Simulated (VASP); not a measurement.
Set up this calculation in VASP 6.6.1, as the native input.

```yaml
Task: relaxation of cell and atoms
Functional: PBEsol
Potentials_or_basis: VASP PAW PBE potentials, release 64 (Cl)
Cutoff: 600 eV
k_mesh: 8 × 8 × 4
Occupations: gaussian, width 0.02 eV
Spin: no spin polarisation
Dipole_correction: no
Further_INCAR_settings: ALGO = Normal; EDIFF = 1e-06; IBRION = 2; EDIFFG = -0.005; NSW = 70; ISIF = 3
```

The structure of Cl lies in POSCAR:

```
Cl
1.0
    3.2922195250     -2.0343234529      0.0000000000
    3.2922195250      2.0343234529      0.0000000000
    0.0000000000      0.0000000000      8.0987698865
Cl
4
Direct
    0.8756465304      0.1243534696      0.1088043941
    0.6243534696      0.3756465304      0.6088043941
    0.1243534696      0.8756465304      0.8911956059
    0.3756465304      0.6243534696      0.3911956059
```

One way to write it, as run:

INCAR

```
SYSTEM = Cl
ALGO = Normal ; EDIFF = 1E-6
EDIFFG = -0.005 ; ENCUT = 600
GGA = PS ; IBRION = 2
ISIF = 3 ; ISMEAR = 0
LASPH = .True. ; LCHARG = .False.
LREAL = .False. ; LWAVE = .False.
NELM = 60 ; NSW = 70
PREC = Accurate ; SIGMA = 0.02
```

KPOINTS

```
k-points
0
Gamma
  8 8 4
  0 0 0
```

Potentials or basis: VASP PAW PBE potentials, release 64 (Cl).

The run is started by

```bash
$ cat potpaw_PBE.64/Cl/POTCAR > POTCAR
$ mpirun -np 1 vasp_std > vasp.out
```

It gave:

- Relaxed volume: 27.00 Å³/atom
- Relaxed cell: a = 3.956 Å, b = 3.956 Å, c = 8.044 Å, α = 90.00°, β = 90.00°, γ = 59.09°
- Space group after relaxing (to 0.1 Å): Cmce (No. 64)
- Energy gained by relaxing: 4.2 meV/atom
- Ionic steps: 42
- Pressure after relaxing: 0.0 GPa
- Largest force after relaxing: 0.005 eV/Å
- Band gap on the k mesh: 2.13 eV

Caveat: this functional lacks dispersion, which holds the molecules together, so the pressure and a relaxed volume are unreliable; the PAW data sets were made with another functional, which shifts forces and pressure a little.

Wall time 27 min on 1 thread of Intel Xeon 6975P-C (shared host), peak memory 0.32 GiB.
